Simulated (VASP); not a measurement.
# Cd16Se15 (a cell with a defect) in VASP: relaxation of the atoms with PBE

Aim: the relaxation of the atoms of Cd16Se15 (a cell with a defect) with PBE.

All numbers are computed with VASP 6.6.1; they aren't measurements. Logs are shortened: lines on timing, memory, paths and dates and some standing lists are left out, and cuts for length are marked.

**1. The cell of the first run**

The cell holds a defect, 31 atoms: a = 8.680 Å, b = 8.680 Å, c = 14.156 Å, α = 90.00°, β = 90.00°, γ = 120.00°.

**2. Relaxation of the atoms, PBE**

File INCAR:

```
ALGO = Normal
EDIFF = 1E-7
EDIFFG = -0.02
ENCUT = 450
GGA = PE
GGA_COMPAT = F
IBRION = 2
ISIF = 2
ISMEAR = -1
LASPH = T
LCHARG = F
LREAL = Auto
LWAVE = F
NELM = 120
NELMIN = 4
NSW = 90
PREC = Accurate
SIGMA = 0.01
```

File KPOINTS:

```
k-points
0
Gamma
  1 1 1
```

File POSCAR:

```
Cd16Se15
1.0
    8.6804733300      0.0000000000      0.0000000000
   -4.3402366600      7.5175104200      0.0000000000
    0.0000000000      0.0000000000     14.1556764200
Cd Se
16 15
Direct
    0.3415602400      0.1715487900      0.2491392200
    0.1666666700      0.3333333300      0.4999827800
    0.3190938000      0.1594902200      0.7514799300
    0.1700108300      0.3399429100      1.0148656600
    0.3333333300      0.6666666700      0.2499827800
    0.1751286100      0.8250340700      0.4876589700
    0.3337785600      0.6673701000      0.7540384700
    0.1698061000      0.8307701700      1.0148214400
    0.8304622400      0.1718804600      0.2492858400
    0.6667670600      0.3336411500      0.5183165000
    0.8399388900      0.1592285000      0.7511481200
    0.6674199000      0.3342871500      0.9840258500
    0.8300670400      0.6593850100      0.2494455400
    0.6473666000      0.8239426700      0.4869129900
    0.8403269800      0.6812936100      0.7506607500
    0.6613823300      0.8309784100      1.0148106600
    0.3406659800      0.1703299200      0.4364374500
    0.3333330000      0.6666670000      0.4379530000
    0.3209577900      0.1608409000      0.9383265300
    0.1697779400      0.3397085900      0.6759642700
    0.1753436500      0.8261501000      0.2019627500
    0.3339469000      0.6674033200      0.9390658700
    0.1700158800      0.8304700800      0.6751670500
    0.8294928700      0.1702439800      0.4365580900
    0.6671428900      0.3340375500      0.1705190600
    0.8401116700      0.1606840200      0.9379921100
    0.6665294900      0.3334103400      0.7037883900
    0.8296038900      0.6597987900      0.4366603200
    0.6518765400      0.8264660800      0.2019133200
    0.8402016500      0.6803661100      0.9375530500
    0.6600454500      0.8303651300      0.6746147300
```

Potentials or basis: VASP PAW PBE potentials, release 64 (Cd, Se).

Launch:

```console
> cat potpaw_PBE.64/Cd/POTCAR potpaw_PBE.64/Se/POTCAR > POTCAR
> mpirun -np 1 vasp_gam > vasp.out
```

OUTCAR:

```text
EDIFF = 1E-7
   EDIFFG = -0.02
   ENCUT = 450
   GGA = PE
   IBRION = 2
   ISIF = 2
   ISMEAR = -1
   LASPH = T
   LREAL = Auto
   NELM = 120
   NELMIN = 4
   NSW = 90
   PREC = Accurate

 ion  position               nearest neighbor table
   1  0.342  0.172  0.249-  17 2.65  21 2.68  25 2.69
   2  0.167  0.333  0.500-  20 2.49  18 2.66  17 2.69  24 2.69
   3  0.319  0.159  0.751-  19 2.64  27 2.70  20 2.70  23 2.70
   4  0.170  0.340  0.015-  22 2.69  19 2.71  26 2.71
   5  0.333  0.667  0.250-  21 2.48  29 2.49  18 2.66
   6  0.175  0.825  0.488-  18 2.48  23 2.66  17 2.70  28 2.70
   7  0.334  0.667  0.754-  22 2.62  31 2.70  23 2.70  20 2.70
   8  0.170  0.831  0.015-  21 2.65  22 2.69  19 2.71  30 2.71
   9  0.830  0.172  0.249-  24 2.65  29 2.68  25 2.69
  10  0.667  0.334  0.518-  27 2.63  28 2.71  24 2.71  17 2.71
  11  0.840  0.159  0.751-  26 2.64  27 2.70  20 2.70  31 2.70
  12  0.667  0.334  0.984-  25 2.64  30 2.68  26 2.68  19 2.68
  13  0.830  0.659  0.249-  28 2.65  21 2.68  29 2.68  25 2.69
  14  0.647  0.824  0.487-  18 2.46  31 2.66  24 2.70  28 2.70
  15  0.840  0.681  0.751-  30 2.65  27 2.70  23 2.70  31 2.70
[... 14 lines left out ...]
  30  0.840  0.680  0.938-  15 2.65  12 2.68  16 2.71   8 2.71
  31  0.660  0.830  0.675-  14 2.66   7 2.70  11 2.70  15 2.70

  LATTYP: Found a hexagonal cell.
 ALAT       =     8.6804733300
 C/A-ratio  =     1.6307493707

  Lattice vectors:

 A1 = (   8.6804733300,   0.0000000000,   0.0000000000)
 A2 = (  -4.3402366600,   7.5175104200,   0.0000000000)
 A3 = (   0.0000000000,   0.0000000000,  14.1556764200)

Analysis of symmetry for initial positions (statically):
=====================================================================
 Subroutine PRICEL returns:
 Original cell was already a primitive cell.

 Routine SETGRP: Setting up the symmetry group for a
 hexagonal supercell.

 Subroutine GETGRP returns: Found  1 space group operations
 (whereof  1 operations were pure point group operations)
 out of a pool of 24 trial point group operations.

The static configuration has the point symmetry C_1 .

Analysis of symmetry for dynamics (positions and initial velocities):
=====================================================================
 Subroutine PRICEL returns:
 Original cell was already a primitive cell.

 Routine SETGRP: Setting up the symmetry group for a
 hexagonal supercell.

 Subroutine GETGRP returns: Found  1 space group operations
 (whereof  1 operations were pure point group operations)
 out of a pool of 24 trial point group operations.

The dynamic configuration has the point symmetry C_1 .

 Subroutine INISYM returns: Found  1 space group operations
 (whereof  1 operations are pure point group operations),
 and found     1 'primitive' translations

----------------------------------------------------------------------------------------

                                     Primitive cell

  volume of cell :     923.7364

  direct lattice vectors                    reciprocal lattice vectors
     8.680473330  0.000000000  0.000000000     0.115201091  0.066511381  0.000000000
    -4.340236660  7.517510420  0.000000000     0.000000000  0.133022762  0.000000000
     0.000000000  0.000000000 14.155676420     0.000000000  0.000000000  0.070643039

  length of vectors
     8.680473330  8.680473327 14.155676420     0.133022762  0.133022762  0.070643039

  position of ions in fractional coordinates (direct lattice)
     0.341560240  0.171548790  0.249139220
     0.166666670  0.333333330  0.499982780
     0.319093800  0.159490220  0.751479930
     0.170010830  0.339942910  0.014865660
     0.333333330  0.666666670  0.249982780
     0.175128610  0.825034070  0.487658970
[... 23 lines left out ...]
     0.840201650  0.680366110  0.937553050
     0.660045450  0.830365130  0.674614730

  ion indices of the primitive-cell ions
   primitive index   ion index
                 1           1
                 2           2
                 3           3
                 4           4
                 5           5
                 6           6
[... 23 lines left out ...]
                30          30
                31          31

----------------------------------------------------------------------------------------

 KPOINTS: k-points

Automatic generation of k-mesh.
 Grid dimensions read from file:
 generate k-points for:    1    1    1

 Generating k-lattice:

  Cartesian coordinates                     Fractional coordinates (reciprocal lattice)
     0.115201091  0.066511381  0.000000000     1.000000000  0.000000000  0.000000000
     0.000000000  0.133022762  0.000000000     0.000000000  1.000000000  0.000000000
     0.000000000  0.000000000  0.070643039     0.000000000  0.000000000  1.000000000

  Length of vectors
     0.133022762  0.133022762  0.070643039

  Shift w.r.t. Gamma in fractional coordinates (k-lattice)
     0.000000000  0.000000000  0.000000000

 Subroutine IBZKPT returns following result:
 ===========================================

 Found      1 irreducible k-points:

 Following reciprocal coordinates:
            Coordinates               Weight
  0.000000  0.000000  0.000000      1.000000
   k-points           NKPTS =      1   k-points in BZ     NKDIM =      1   number of bands    NBANDS=    169
   number of dos      NEDOS =    301   number of ions     NIONS =     31
   total plane-waves  NPLWV = 352800
   dimension x,y,z NGX =    60 NGY =   60 NGZ =   98
   dimension x,y,z NGXF=   120 NGYF=  120 NGZF=  196
   ions per type =              16  15
   NGX,Y,Z   is equivalent  to a cutoff of  11.49, 11.49, 11.51 a.u.
   NGXF,Y,Z  is equivalent  to a cutoff of  22.98, 22.98, 23.02 a.u.
 SYSTEM =  unknown system
   PREC   = accura    normal or accurate (medium, high low for compatibility)
   ISTART =      0    job   : 0-new  1-cont  2-samecut
   ICHARG =      2    charge: 1-file 2-atom 10-const
   ISPIN  =      1    spin polarized calculation?
   LNONCOLLINEAR =      F non collinear calculations
   LSORBIT =      F    spin-orbit coupling
   LASPH  =      T    aspherical Exc in radial PAW
   ENCUT  =  450.0 eV  33.07 Ry    5.75 a.u.  15.01 15.01 24.48*2*pi/ulx,y,z
   NELM   =    120;   NELMIN=  4; NELMDL= -5     # of ELM steps
   EDIFF  = 0.1E-06   stopping-criterion for ELM
   LREAL  =      T    real-space projection
   EDIFFG = -.2E-01   stopping-criterion for IOM
   NSW    =     90    number of steps for IOM
   IBRION =      2    ionic relax: 0-MD 1-quasi-New 2-CG
   NFREE  =      1    steps in history (QN), initial steepest desc. (CG)
   ISIF   =      2    stress and relaxation
   ISYM   =      2    0-nonsym 1-usesym 2-fastsym
   POTIM  = 0.5000    time-step for ionic-motion
   TEBEG  =    0.0;   TEEND  =   0.0 temperature during run
   PSTRESS=    0.0 pullay stress
   NELECT =     282.0000    total number of electrons
   NUPDOWN=      -1.0000    fix difference up-down
   EMIN   =  10.00;   EMAX   =-10.00  energy-range for DOS
   EFERMI =   0.00;   METHOD = LEGACY
   ISMEAR =    -1;   SIGMA  =   0.01  broadening in eV -4-tet -1-fermi 0-gaus
   EFERMI_NEDOS =   21; number of points for ismear=-14 and -15
   IALGO  =     38    algorithm
   IMIX   =      4    mixing-type and parameters
     AMIX     =   0.40;   BMIX     =  1.00
     AMIX_MAG =   1.60;   BMIX_MAG =  1.00
  volume/ion in A,a.u.               =      29.80       201.09
  Fermi-wavevector in a.u.,A,eV,Ry     =   1.102322  2.083087 16.532629  1.215114
  Thomas-Fermi vector in A             =   2.238763
   LORBIT       =      0    0 simple, 1 ext, 2 COOP (PROOUT), +10 PAW based schemes
   GGA     = PE    functional components
   LHFCALC =     F    Hartree Fock is set to
   AEXX    =    0.0000 exact exchange contribution
   IVDW    =     0    specifies the selected vdW correction
   LEPSILON=     F    determine dielectric tensor
   LRPA    =     F    only Hartree local field effects (RPA)
 conjugate gradient relaxation of ions
 non-spin polarized calculation
  energy-cutoff  :      450.00
  volume of cell :      923.74
 maximum number of plane-waves:      9973
   NGX = 31   NGY = 31   NGZ = 49

--------------------------------------- Ionic step        1  -------------------------------------------

 number of electron     281.9999993 magnetization

 Free energy of the ion-electron system (eV)
  ---------------------------------------------------
  ext. energy  EPLUGINS =         0.00000000
  ---------------------------------------------------
  free energy    TOTEN  =       -74.59458434 eV

  energy without entropy =      -74.59458434  energy(sigma->0) =      -74.59458434

------------------------ aborting loop because EDIFF is reached ----------------------------------------

  FORCE on cell =-STRESS in cart. coord.  units (eV):
  Direction    XX          YY          ZZ          XY          YZ          ZX
  --------------------------------------------------------------------------------------
  -------------------------------------------------------------------------------------
  Total       24.0773180     19.0277285      5.3545812      0.1058120      0.0622993      0.1289355
  in kB       41.7609739     33.0026988      9.2872689      0.1835259      0.1080553      0.2236325
  external PRESSURE =      28.0169805 kB  Pullay stress =       0.0000000 kB
[... 176 lines left out ...]
  FREE ENERGIE OF THE ION-ELECTRON SYSTEM (eV)
  ---------------------------------------------------
  free  energy   TOTEN  =       -75.1885114915 eV

  energy  without entropy=      -75.1885114915  energy(sigma->0) =      -75.18851149

[... ionic steps 4 to 25 ...]

--------------------------------------- Ionic step       26  -------------------------------------------

 number of electron     282.0000019 magnetization

------------------------ aborting loop because EDIFF is reached ----------------------------------------
[... 125 lines left out ...]
--------------------------------------- Ionic step       28  -------------------------------------------

 number of electron     282.0000042 magnetization

 Free energy of the ion-electron system (eV)
  ---------------------------------------------------
  ext. energy  EPLUGINS =         0.00000000
  ---------------------------------------------------
  free energy    TOTEN  =       -75.59541324 eV

  energy without entropy =      -75.59541324  energy(sigma->0) =      -75.59541324

 E-fermi :   0.9379     XC(G=0):  -8.6147

 val. band max:        0.6832862805   @ k =   0.0000   0.0000   0.0000
 cond. band min:       1.8036885627   @ k =   0.0000   0.0000   0.0000
 fundamental gap:      1.1204022822
 Fermi energy:         0.9378798858

 k-point     1 :       0.0000    0.0000    0.0000
  band No.  band energies     occupation
      1     -11.6685      2.00000
      2     -11.4764      2.00000
      3     -11.4355      2.00000
      4     -11.4230      2.00000
      5     -11.4136      2.00000
      6     -11.2652      2.00000
[... 145 lines left out ...]
    152       3.5369      0.00000
    153       3.5990      0.00000
 [bands above 153 left out]

------------------------ aborting loop because EDIFF is reached ----------------------------------------

  FORCE on cell =-STRESS in cart. coord.  units (eV):
  Direction    XX          YY          ZZ          XY          YZ          ZX
  --------------------------------------------------------------------------------------
  -------------------------------------------------------------------------------------
  Total       13.1176856     12.5948620     -2.0259147     -0.0001458     -0.4255316      0.0003991
  in kB       22.7520079     21.8451948     -3.5138535     -0.0002529     -0.7380645      0.0006923
  external PRESSURE =      13.6944497 kB  Pullay stress =       0.0000000 kB
[... 46 lines left out ...]
  FREE ENERGIE OF THE ION-ELECTRON SYSTEM (eV)
  ---------------------------------------------------
  free  energy   TOTEN  =       -75.5954132412 eV

  energy  without entropy=      -75.5954132412  energy(sigma->0) =      -75.59541324

 reached required accuracy - stopping structural energy minimisation
```

Run time: 1.8 h. Hardware: 1 thread of Intel Xeon 8259CL, shared host; peak memory 0.79 GiB.

Results:

* Free energy: -75.5954 eV
* Energy gained by relaxing: 32.3 meV/atom
* Ionic steps: 28
* Pressure after relaxing: 1.4 GPa
* Largest force after relaxing: 0.019 eV/Å
* Band gap on the k mesh: 1.12 eV

Forces on the atoms (eV/Å):
```
Cd   0.005 -0.002  0.003
Cd   0.000 -0.012  0.008
Cd  -0.004  0.001  0.003
Cd   0.000 -0.016 -0.002
Cd   0.000  0.013 -0.001
Cd  -0.001  0.005  0.002
Cd   0.000 -0.007 -0.003
Cd  -0.003  0.003 -0.009
Cd  -0.004 -0.002  0.003
Cd   0.000 -0.003  0.008
Cd   0.004  0.002  0.003
Cd   0.000 -0.005 -0.006
Cd   0.000  0.005 -0.007
Cd   0.001  0.004  0.002
Cd   0.000 -0.004 -0.002
Cd   0.003  0.002 -0.008
Se  -0.001  0.001 -0.007
Se   0.001  0.007 -0.004
Se  -0.003  0.002  0.002
Se   0.000  0.002 -0.016
Se  -0.008 -0.006  0.017
Se   0.000  0.006 -0.004
Se   0.001  0.004 -0.004
Se   0.001  0.001 -0.006
Se  -0.001 -0.001  0.002
Se   0.003  0.002  0.002
Se  -0.001  0.002  0.002
Se  -0.001 -0.003  0.007
Se   0.008 -0.006  0.016
Se  -0.001  0.001  0.002
Se  -0.001  0.004 -0.005
```

The path:
| step | energy change (eV) | largest force (eV/Å) | pressure (GPa) |
| --- | --- | --- | --- |
| 1 | 0.0000 | 1.5737 | 2.80 |
| 2 | -0.4837 | 0.6930 | 2.56 |
| 3 | -0.5939 | 0.7510 | 2.50 |
| 4 | -0.5945 | 0.7273 | 2.50 |
| 5 | -0.6642 | 0.4666 | 2.41 |
| 6 | -0.7306 | 0.3019 | 2.22 |
| 7 | -0.7692 | 0.2511 | 2.12 |
| 8 | -0.8059 | 0.2757 | 1.91 |
| 9 | -0.8456 | 0.1823 | 1.79 |
| 10 | -0.8640 | 0.2504 | 1.64 |
| 11 | -0.8993 | 0.1697 | 1.53 |
| 12 | -0.9080 | 0.2480 | 1.44 |
| 13 | -0.9372 | 0.1244 | 1.37 |
| 14 | -0.9406 | 0.1229 | 1.34 |
| 15 | -0.9593 | 0.0796 | 1.35 |
| 16 | -0.9613 | 0.1200 | 1.35 |
| 17 | -0.9753 | 0.0670 | 1.38 |
| 18 | -0.9779 | 0.0841 | 1.40 |
| 19 | -0.9891 | 0.0608 | 1.42 |
| 20 | -0.9925 | 0.0691 | 1.43 |
| 21 | -0.9970 | 0.0382 | 1.43 |
| 22 | -0.9970 | 0.0382 | 1.43 |
| 23 | -0.9980 | 0.0271 | 1.42 |
| 24 | -0.9980 | 0.0284 | 1.42 |
| 25 | -0.9990 | 0.0228 | 1.41 |
| 26 | -0.9997 | 0.0317 | 1.39 |
| 27 | -1.0004 | 0.0230 | 1.38 |
| 28 | -1.0008 | 0.0194 | 1.37 |

Final structure:
```
CELL_PARAMETERS angstrom
8.68047 0.00000 0.00000
-4.34024 7.51751 0.00000
0.00000 0.00000 14.15568
ATOMIC_POSITIONS crystal
Cd 0.32758 0.17014 0.23837
Cd 0.16743 0.33493 0.50276
Cd 0.33030 0.16914 0.76335
Cd 0.17072 0.34145 0.05189
Cd 0.31500 0.63009 0.23002
Cd 0.18079 0.83601 0.49819
Cd 0.33080 0.66169 0.76314
Cd 0.15948 0.83313 0.99793
Cd 0.84250 0.17005 0.23838
Cd 0.65897 0.31803 0.50027
Cd 0.83875 0.16911 0.76336
Cd 0.67100 0.34200 0.99671
Cd 0.83345 0.66691 0.26645
Cd 0.65519 0.83603 0.49820
Cd 0.83393 0.66793 0.73210
Cd 0.67359 0.83310 0.99790
Se 0.32931 0.16770 0.42542
Se 0.32810 0.65626 0.41876
Se 0.32503 0.17833 0.95078
Se 0.16673 0.33354 0.68796
Se 0.15985 0.82712 0.18503
Se 0.32794 0.65597 0.95009
Se 0.18005 0.83975 0.68529
Se 0.83830 0.16767 0.42543
Se 0.67019 0.34030 0.18434
Se 0.85326 0.17830 0.95077
Se 0.66044 0.32093 0.68724
Se 0.83251 0.66506 0.45203
Se 0.66719 0.82706 0.18502
Se 0.83414 0.66827 0.91857
Se 0.65962 0.83973 0.68531
```

Levels at points of the mesh, in eV from the valence-band top:
```
           k point  band 137  band 138  band 139  band 140  band 141  band 142  band 143  band 144  band 145  band 146
(0.00, 0.00, 0.00)     -0.36     -0.30     -0.30      0.00      0.00      1.12      1.75      2.26      2.38      2.44
```

Caveat: the k points lie up to 0.84 Å⁻¹ apart.
